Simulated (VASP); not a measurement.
Set up this calculation in VASP 6.6.1, as the native input.

| Item | Value |
| --- | --- |
| Task | relaxation of cell and atoms |
| Functional | PBE |
| Potentials or basis | VASP PAW PBE potentials, release 64 (Ti_sv) |
| Cutoff | 600 eV |
| k mesh | 27 × 27 × 14 |
| Occupations | methfessel-paxton, width 0.1 eV |
| Spin | no spin polarisation |
| Dipole correction | no |
| Further INCAR settings | ALGO = Fast; EDIFF = 1e-06; IBRION = 2; EDIFFG = -0.01; NSW = 80; ISIF = 3 |

The structure of Ti lies in POSCAR:

```
Ti
1.0
    2.9500000000      0.0000000000      0.0000000000
   -1.4750000000      2.5547749412      0.0000000000
    0.0000000000      0.0000000000      4.6800000000
Ti
2
Direct
    0.3333333333      0.6666666667      0.2500000000
    0.6666666667      0.3333333333      0.7500000000
```

One way to write it, as run:

INCAR

```
SYSTEM = Ti
ALGO     = Fast           ! electronic algorithm
EDIFF    = 1E-6           ! SCF threshold, eV
EDIFFG   = -0.01          ! ionic threshold
ENCUT    = 600            ! plane-wave cutoff, eV
GGA      = PE             ! functional
IBRION   = 2              ! ionic algorithm
ISIF     = 3              ! what is computed and relaxed
ISMEAR   = 1              ! smearing method
LASPH    = .TRUE.         ! aspherical terms in the spheres
LCHARG   = .FALSE.        ! write CHGCAR
LREAL    = .FALSE.        ! projectors in reciprocal space
LWAVE    = .FALSE.        ! write WAVECAR
NELM     = 100            ! most SCF steps
NSW      = 80             ! ionic steps
PREC     = Accurate       ! precision mode
SIGMA    = 0.1            ! smearing width, eV
```

KPOINTS

```
k-points
0
G
  27 27 14
  0 0 0
```

Potentials or basis: VASP PAW PBE potentials, release 64 (Ti_sv).

The run is started by

```console
$ cat potpaw_PBE.64/Ti_sv/POTCAR > POTCAR
$ mpirun -np 1 vasp_std > vasp.out
```

It gave:

```yaml
Relaxed_volume: 17.34 Å³/atom
Relaxed_cell: a = 2.936 Å, b = 2.936 Å, c = 4.645 Å, α = 90.00°, β = 90.00°, γ = 120.00°
Space_group_after_relaxing_to_0.1_Å: P6_3/mmc (No. 194)
Energy_gained_by_relaxing: 1.7 meV/atom
Ionic_steps: 37
Pressure_after_relaxing: 0.1 GPa
Band_gap_on_the_k_mesh: zero (bands 12 and 13 overlap by 1.13 eV)
```

It took 57 min on 1 thread of Intel(R) Xeon(R) Platinum 8488C (Sapphire Rapids), on a shared host, peak memory 0.53 GiB.
